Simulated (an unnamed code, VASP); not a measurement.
**Two plane-wave programs on GaSi3P**

```
Si P Ga
1.0
     3.86771    0.00000    0.00000
    -1.93385    3.34953    0.00000
     0.00000    0.00000   27.41809
Si P Ga
6 2 2
Direct
  0.13494 0.46764 0.26404
  0.80161 0.80098 0.28724
  0.79938 0.79982 0.37397
  0.46602 0.13313 0.40220
  0.46605 0.13298 0.48865
  0.13269 0.46629 0.51717
  0.13299 0.46639 0.60156
  0.46676 0.13342 0.71910
  0.46633 0.13306 0.63176
  0.80014 0.80011 0.74760
```

Alike in both runs: functional PBE; k mesh 9 × 9 × 1; occupations gaussian, width 0.05 eV; no spin polarisation.

The unnamed code relaxed the structure, and its values are those at the end. VASP's run is a single point on that final structure, the one shown.

|  | VASP | unnamed code |
| --- | --- | --- |
| version | VASP 6.6.1 | unnamed code |
| potentials or method | VASP PAW PBE potentials, release 64 (Si, P, Ga_d) | scalar-relativistic, plane waves, PAW |
| plane-wave cutoff (eV) | 520 | 420 |
| valence electrons in the cell | 60 | 60 |

|  | VASP | unnamed code | unnamed code less VASP |
| --- | --- | --- | --- |
| gap on the k mesh at the Fermi level (eV) | none | none | - |
| rms of the force components (eV/Å) | 0.004 | 0.001 | -0.0029 |

A gap of «none» marks a metal or a gap that the smearing closes. The unnamed code's warnings: xc potential rough in thin density.

Time and hardware:

- unnamed code: 191 s of wall time on 4 threads of an Intel Xeon 6975P-C (Granite Rapids), started by `dft run input.yaml --threads 4 --pin off --max-ram 10240MiB --backend cpu --events-out ev --progress --plain --runs-dir out`.

Each time is that of a single run on a shared host, so it is rough. The unnamed code's time covers its whole relaxation, of 19 steps. The unnamed code was a development build. These times show the scale of the cost.
